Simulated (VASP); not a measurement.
Write the native input for VASP 6.6.1 that does the following.

| Property | Result |
| --- | --- |
| Task | single point |
| Functional | PBE |
| Potentials or basis | VASP PAW PBE potentials, release 64 (Ag, Cl) |
| Cutoff | 520 eV |
| k mesh | 1 × 1 × 13 |
| Occupations | gaussian, width 0.05 eV |
| Spin | collinear spin |
| Starting moments | [0.5, 0.5] μB |
| Dipole correction | no |
| Further INCAR settings | ALGO = Normal; EDIFF = 1e-07; NBANDS = 20 |

The structure of AgCl lies in POSCAR:

```
AgCl
1.0
    9.0000000000      0.0000000000      0.0000000000
    0.0000000000      9.3000000000      0.0000000000
    0.0000000000      0.0000000000      4.7126947942
Ag Cl
1 1
Direct
    0.5000000000      0.5000000000     -0.0174992061
    0.5000000000      0.5000000000      0.4824992061
```

These files were run (other wordings do the same):

INCAR

```
SYSTEM = AgCl
PREC = Accurate
ENCUT = 520
EDIFF = 1E-7
ISMEAR = 0
SIGMA = 0.05
LREAL = .False.
LASPH = .True.
NELM = 150
ALGO = Normal
ISIF = 2
LWAVE = .False.
LCHARG = .True.
ISPIN = 2
MAGMOM = 0.5 0.5
LORBIT = 11
LMAXMIX = 4
GGA = PE
LELF = .True.
LVHAR = .True.
NBANDS = 20
```

KPOINTS

```
Automatic mesh
0
Gamma
  1 1 13
  0 0 0
```

Potentials or basis: VASP PAW PBE potentials, release 64 (Ag, Cl).

Command:

```console
$ cat potpaw_PBE.64/Ag/POTCAR potpaw_PBE.64/Cl/POTCAR > POTCAR
$ mpirun -np 1 vasp_std > vasp.out
```

Results of the run:

```yaml
Band_gap_on_the_k_mesh: 2.96 eV (least direct gap 4.30 eV)
Net_moment: 0.00 μB per cell
Valence_electrons_inside_the_program's_atomic_spheres: Ag 9.77; Cl 5.11
```

It took 5.7 min on 1 thread of Intel(R) Xeon(R) Platinum 8259CL CPU @ 2.50GHz (Skylake/Cascade Lake) (shared host), peak memory 0.59 GiB.
